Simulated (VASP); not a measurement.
# BiTe (P3_221) in VASP: single point with PBE

Aim: the single point of BiTe with PBE.

All numbers are computed with VASP 6.6.1; they aren't measurements. Logs are shortened: lines on timing, memory, paths and dates and some standing lists are left out, and cuts for length are marked.

## (1) The cell of the first run

The typed cell holds 6 atoms: a = 4.851 Å, b = 4.851 Å, c = 9.872 Å, α = 90.00°, β = 90.00°, γ = 120.00°.

## (2) Single point, PBE

INCAR

```
PREC = Accurate
ENCUT = 520
EDIFF = 1E-6
ISMEAR = 0
SIGMA = 0.1
LREAL = F
LASPH = T
NELM = 100
ALGO = Normal
ISIF = 2
LWAVE = F
LCHARG = F
GGA = PE
NBANDS = 40
```

KPOINTS

```
regular mesh
0
Gamma
  6 6 2
```

POSCAR

```
BiTe
1.0
    4.8514548540      0.0000000001      0.0000000000
   -2.4257274271      4.2014831488      0.0000000000
    0.0000000000      0.0000000000      9.8715677256
Bi Te
3 3
Direct
    0.6666916441      0.0000000000      0.6666666667
    0.0000000000      0.6666916441      0.3333333333
    0.3333083559      0.3333083559      0.0000000000
    0.6668936107      0.0000000000      0.1666666667
    0.0000000000      0.6668936107      0.8333333333
    0.3331063893      0.3331063893      0.5000000000
```

Potentials or basis: VASP PAW PBE potentials, release 64 (Bi_d, Te).

Command:

```
$ cat potpaw_PBE.64/Bi_d/POTCAR potpaw_PBE.64/Te/POTCAR > POTCAR
$ mpirun -np 1 vasp_std > vasp.out
```

OUTCAR:

```text
PREC = Accurate
   ENCUT = 520
   EDIFF = 1E-6
   ISMEAR = 0
   LREAL = F
   LASPH = T
   NELM = 100
   ISIF = 2
   GGA = PE

 ion  position               nearest neighbor table
   1  0.667  0.000  0.667-   5 3.25   6 3.25   5 3.25   6 3.25   5 3.25   6 3.25
   2  0.000  0.667  0.333-   4 3.25   6 3.25   4 3.25   6 3.25   4 3.25   6 3.25
   3  0.333  0.333  0.000-   5 3.25   4 3.25   4 3.25   5 3.25   5 3.25   4 3.25
   4  0.667  0.000  0.167-   2 3.25   3 3.25   2 3.25   3 3.25   2 3.25   3 3.25
   5  0.000  0.667  0.833-   1 3.25   3 3.25   1 3.25   3 3.25   1 3.25   3 3.25
   6  0.333  0.333  0.500-   2 3.25   1 3.25   2 3.25   1 3.25   1 3.25   2 3.25

  LATTYP: Found a hexagonal cell.
 ALAT       =     4.8514548540
 C/A-ratio  =     2.0347644207

  Lattice vectors:

 A1 = (   4.8514548540,   0.0000000001,   0.0000000000)
 A2 = (  -2.4257274271,   4.2014831488,   0.0000000000)
 A3 = (   0.0000000000,   0.0000000000,   9.8715677256)

Analysis of symmetry for initial positions (statically):
=====================================================================
 Subroutine PRICEL returns:
 Original cell was already a primitive cell.

 Routine SETGRP: Setting up the symmetry group for a
 hexagonal supercell.

 Subroutine GETGRP returns: Found  6 space group operations
 (whereof  2 operations were pure point group operations)
 out of a pool of 24 trial point group operations.

The static configuration has the point symmetry C_2 .
 The point group associated with its full space group is D_3 .

Analysis of symmetry for dynamics (positions and initial velocities):
=====================================================================
 Subroutine PRICEL returns:
 Original cell was already a primitive cell.

 Routine SETGRP: Setting up the symmetry group for a
 hexagonal supercell.

 Subroutine GETGRP returns: Found  6 space group operations
 (whereof  2 operations were pure point group operations)
 out of a pool of 24 trial point group operations.

The dynamic configuration has the point symmetry C_2 .
 The point group associated with its full space group is D_3 .

 Subroutine INISYM returns: Found  6 space group operations
 (whereof  2 operations are pure point group operations),
 and found     1 'primitive' translations

----------------------------------------------------------------------------------------

                                     Primitive cell

  volume of cell :     201.2152

  direct lattice vectors                    reciprocal lattice vectors
     4.851454854  0.000000000  0.000000000     0.206123736  0.119005595  0.000000000
    -2.425727427  4.201483149  0.000000000    -0.000000000  0.238011189  0.000000000
     0.000000000  0.000000000  9.871567726     0.000000000  0.000000000  0.101301032

  length of vectors
     4.851454854  4.851454854  9.871567726     0.238011189  0.238011189  0.101301032

  position of ions in fractional coordinates (direct lattice)
     0.666691644  1.000000000  0.666666667
     0.000000000  0.666691644  0.333333333
     0.333308356  0.333308356  0.000000000
     0.666893611  1.000000000  0.166666667
     0.000000000  0.666893611  0.833333333
     0.333106389  0.333106389  0.500000000

  ion indices of the primitive-cell ions
   primitive index   ion index
                 1           1
                 2           2
                 3           3
                 4           4
                 5           5
                 6           6

----------------------------------------------------------------------------------------

 KPOINTS: regular mesh

Automatic generation of k-mesh.
 Grid dimensions read from file:
 generate k-points for:    6    6    2

 Generating k-lattice:

  Cartesian coordinates                     Fractional coordinates (reciprocal lattice)
     0.034353956  0.019834266  0.000000000     0.166666667  0.000000000  0.000000000
    -0.000000000  0.039668532  0.000000000    -0.000000000  0.166666667  0.000000000
     0.000000000  0.000000000  0.050650516     0.000000000  0.000000000  0.500000000

  Length of vectors
     0.039668532  0.039668532  0.050650516

  Shift w.r.t. Gamma in fractional coordinates (k-lattice)
     0.000000000  0.000000000  0.000000000

 Subroutine IBZKPT returns following result:
 ===========================================

 Found     14 irreducible k-points:

 Following reciprocal coordinates:
            Coordinates               Weight
  0.000000  0.000000  0.000000      1.000000
  0.166667  0.000000  0.000000      6.000000
  0.333333  0.000000  0.000000      6.000000
  0.500000  0.000000  0.000000      3.000000
  0.166667  0.166667  0.000000      6.000000
  0.333333  0.166667  0.000000     12.000000
  0.333333  0.333333  0.000000      2.000000
  0.000000  0.000000  0.500000      1.000000
  0.166667  0.000000  0.500000      6.000000
  0.333333  0.000000  0.500000      6.000000
  0.500000  0.000000  0.500000      3.000000
  0.166667  0.166667  0.500000      6.000000
  0.333333  0.166667  0.500000     12.000000
  0.333333  0.333333  0.500000      2.000000
   k-points           NKPTS =     14   k-points in BZ     NKDIM =     14   number of bands    NBANDS=     40
   number of dos      NEDOS =    301   number of ions     NIONS =      6
   total plane-waves  NPLWV = 103680
   dimension x,y,z NGX =    36 NGY =   36 NGZ =   80
   dimension x,y,z NGXF=    72 NGYF=   72 NGZF=  160
   ions per type =               3   3
   NGX,Y,Z   is equivalent  to a cutoff of  12.34, 12.34, 13.47 a.u.
   NGXF,Y,Z  is equivalent  to a cutoff of  24.67, 24.67, 26.95 a.u.
 SYSTEM =  unknown system
   PREC   = accura    normal or accurate (medium, high low for compatibility)
   ISTART =      0    job   : 0-new  1-cont  2-samecut
   ICHARG =      2    charge: 1-file 2-atom 10-const
   ISPIN  =      1    spin polarized calculation?
   LNONCOLLINEAR =      F non collinear calculations
   LSORBIT =      F    spin-orbit coupling
   LASPH  =      T    aspherical Exc in radial PAW
   ENCUT  =  520.0 eV  38.22 Ry    6.18 a.u.   9.02  9.02 18.35*2*pi/ulx,y,z
   NELM   =    100;   NELMIN=  2; NELMDL= -5     # of ELM steps
   EDIFF  = 0.1E-05   stopping-criterion for ELM
   LREAL  =      F    real-space projection
   EDIFFG = 0.1E-04   stopping-criterion for IOM
   NSW    =      0    number of steps for IOM
   IBRION =     -1    ionic relax: 0-MD 1-quasi-New 2-CG
   NFREE  =      0    steps in history (QN), initial steepest desc. (CG)
   ISIF   =      2    stress and relaxation
   ISYM   =      2    0-nonsym 1-usesym 2-fastsym
   POTIM  = 0.5000    time-step for ionic-motion
   TEBEG  =    0.0;   TEEND  =   0.0 temperature during run
   PSTRESS=    0.0 pullay stress
   NELECT =      63.0000    total number of electrons
   NUPDOWN=      -1.0000    fix difference up-down
   EMIN   =  10.00;   EMAX   =-10.00  energy-range for DOS
   EFERMI =   0.00;   METHOD = LEGACY
   ISMEAR =     0;   SIGMA  =   0.10  broadening in eV -4-tet -1-fermi 0-gaus
   EFERMI_NEDOS =   21; number of points for ismear=-14 and -15
   IALGO  =     38    algorithm
   IMIX   =      4    mixing-type and parameters
     AMIX     =   0.40;   BMIX     =  1.00
     AMIX_MAG =   1.60;   BMIX_MAG =  1.00
  volume/ion in A,a.u.               =      33.54       226.31
  Fermi-wavevector in a.u.,A,eV,Ry     =   1.111650  2.100714 16.813615  1.235766
  Thomas-Fermi vector in A             =   2.248216
   LORBIT       =      0    0 simple, 1 ext, 2 COOP (PROOUT), +10 PAW based schemes
   GGA     = PE    functional components
   LHFCALC =     F    Hartree Fock is set to
   AEXX    =    0.0000 exact exchange contribution
   IVDW    =     0    specifies the selected vdW correction
   LEPSILON=     F    determine dielectric tensor
   LRPA    =     F    only Hartree local field effects (RPA)
 non-spin polarized calculation
 Gauss-broadening in eV      SIGMA  =   0.10
  energy-cutoff  :      520.00
  volume of cell :      201.22
 maximum number of plane-waves:      5472
   NGX = 19   NGY = 19   NGZ = 37

 number of electron      62.9999990 magnetization

 Free energy of the ion-electron system (eV)
  ---------------------------------------------------
  ext. energy  EPLUGINS =         0.00000000
  ---------------------------------------------------
  free energy    TOTEN  =       -21.57077573 eV

  energy without entropy =      -21.55248926  energy(sigma->0) =      -21.56163249

 E-fermi :   6.7245     XC(G=0):  -9.5063

 val. band max:        6.6924282219   @ k =   0.3333   0.0000   0.0000
 cond. band min:       6.7943838243   @ k =   0.3333   0.3333   0.5000
 fundamental gap:      0.1019556024
 Fermi energy:         6.7244553582

 k-point     1 :       0.0000    0.0000    0.0000
  band No.  band energies     occupation
      1     -16.5004      2.00000
      2     -16.5004      2.00000
      3     -16.5004      2.00000
      4     -16.5003      2.00000
      5     -16.4965      2.00000
      6     -16.4965      2.00000
[... 32 lines left out ...]
     39       9.2847      0.00000
     40      10.7687      0.00000

 k-point     2 :       0.1667    0.0000    0.0000
  band No.  band energies     occupation
      1     -16.5023      2.00000
      2     -16.5001      2.00000
      3     -16.4998      2.00000
      4     -16.4979      2.00000
      5     -16.4965      2.00000
      6     -16.4956      2.00000
[... 32 lines left out ...]
     39       8.9698      0.00000
     40      10.9444      0.00000

 k-point     3 :       0.3333    0.0000    0.0000
  band No.  band energies     occupation
      1     -16.5050      2.00000
      2     -16.4996      2.00000
      3     -16.4976      2.00000
      4     -16.4973      2.00000
      5     -16.4944      2.00000
      6     -16.4941      2.00000
[... 423 lines left out ...]
  band No.  band energies     occupation
      1     -16.5030      2.00000
      2     -16.5014      2.00000
      3     -16.4976      2.00000
      4     -16.4956      2.00000
      5     -16.4953      2.00000
      6     -16.4938      2.00000
[... 32 lines left out ...]
     39      10.6657      0.00000
     40      10.8117      0.00000

 k-point    14 :       0.3333    0.3333    0.5000
  band No.  band energies     occupation
      1     -16.5002      2.00000
      2     -16.5000      2.00000
      3     -16.5000      2.00000
      4     -16.4953      2.00000
      5     -16.4953      2.00000
      6     -16.4953      2.00000
[... 32 lines left out ...]
     39       9.8775      0.00000
     40      11.9244      0.00000

------------------------ aborting loop because EDIFF is reached ----------------------------------------

  FORCE on cell =-STRESS in cart. coord.  units (eV):
  Direction    XX          YY          ZZ          XY          YZ          ZX
  --------------------------------------------------------------------------------------
  -------------------------------------------------------------------------------------
  Total       -0.0677141     -0.0677141     -0.0603558      0.0000000      0.0000000      0.0000000
  in kB       -0.5391738     -0.5391738     -0.4805833      0.0000000      0.0000000      0.0000000
  external PRESSURE =      -0.5196436 kB  Pullay stress =       0.0000000 kB

 VOLUME and BASIS-vectors are now :
 -----------------------------------------------------------------------------
  energy-cutoff  :      520.00
  volume of cell :      201.22
      direct lattice vectors                 reciprocal lattice vectors
     4.851454854  0.000000000  0.000000000     0.206123736  0.119005595  0.000000000
    -2.425727427  4.201483149  0.000000000    -0.000000000  0.238011189  0.000000000
     0.000000000  0.000000000  9.871567726     0.000000000  0.000000000  0.101301032

 POSITION                                       TOTAL-FORCE (eV/Angst)
 -----------------------------------------------------------------------------------
      3.23442      0.00000      6.58105        -0.000689     -0.000000      0.000000
     -1.61721      2.80109      3.29052         0.000345     -0.000597     -0.000000
      0.80852      1.40039      0.00000         0.000345      0.000597     -0.000000
      3.23540      0.00000      1.64526        -0.003331     -0.000000     -0.000000
     -1.61770      2.80194      8.22631         0.001666     -0.002885     -0.000000
      0.80803      1.39954      4.93578         0.001666      0.002885     -0.000000
 -----------------------------------------------------------------------------------
    total drift:                                0.000000     -0.000000     -0.000000

  FREE ENERGIE OF THE ION-ELECTRON SYSTEM (eV)
  ---------------------------------------------------
  free  energy   TOTEN  =       -21.5707757314 eV

  energy  without entropy=      -21.5524892582  energy(sigma->0) =      -21.56163249
```

Wall time 88 s (1 thread of Intel Xeon Platinum 8488C (Sapphire Rapids), shared host); peak memory 0.35 GiB.

Results:

| Quantity | Value |
| --- | --- |
| Free energy | -21.5708 eV |
| Pressure | -0.1 GPa |
| Largest force | 0.003 eV/Å |
| Band gap on the k mesh | zero (an odd number of electrons rules out a gap without spin polarisation) |

Forces in eV/Å, atoms in the order of the input:
```
Bi  -0.001  0.000  0.000
Bi   0.000 -0.001  0.000
Bi   0.000  0.001  0.000
Te  -0.003  0.000  0.000
Te   0.002 -0.003  0.000
Te   0.002  0.003  0.000
```

Caveat: spin-orbit coupling is left out, which moves the levels of the heavy elements; an odd number of electrons without spin polarisation forces a metal; a magnetic or distorted state may lie lower.

The gap in the log of VASP goes by the Fermi energy; the results here count the filled bands.